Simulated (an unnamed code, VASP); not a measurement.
**Mo in VASP and in the unnamed code**

```
CELL_PARAMETERS angstrom
2.82448 -0.01805 -0.04836
-1.42787 2.31755 0.01455
-0.04517 -0.01038 2.53733
ATOMIC_POSITIONS crystal
Mo 0.00000 0.00000 0.50000
```

Change from the starting cell: cell sheared at random, sigma 0.01, atoms nudged by 0.01 Å.

Alike in both runs: functional HSE06; k mesh 6 × 6 × 5; occupations fermi-dirac, width 0.05 eV; no spin polarisation.

|  | VASP | unnamed code |
| --- | --- | --- |
| version | VASP 6.6.1 | unnamed code |
| potentials or method | VASP PAW PBE potentials, release 64 (Mo_sv) | unnamed-code PAW |
| plane-wave cutoff (eV) | 520 | 420 |
| valence electrons in the cell | 14 | 14 |
| task | single point | band structure |

|  | VASP | unnamed code | unnamed code less VASP |
| --- | --- | --- | --- |
| gap on the k mesh at the Fermi level (eV) | none | none | - |
| pressure (GPa) | -1.1 | -1.9 | -0.78 |
| traceless stress, the component that is largest in VASP (GPa) | 10.45 | 10.55 | +0.096 |

A gap of «none» marks a metal or a gap that the smearing closes. With one functional, cell and mesh, what is left measures potentials, basis and numerics.

The k mesh is coarse, so the values compare programs but aren't converged.

Time and hardware:

|  | VASP | unnamed code |
| --- | --- | --- |
| wall time | not given | 21 s |
| run on | 1 core | 2 threads |
| processor | Intel Xeon 8259CL | AMD EPYC 7R13 (Zen 3) |
| GPUs | none | 1 NVIDIA H100 GPU |
| launch command | `mpirun -np 1 vasp_std > vasp.out` | not recorded |

Each run was timed once on a shared host, so it is rough. A time includes anything else that the run computed. The unnamed code was a development build. These times show the scale of the cost.
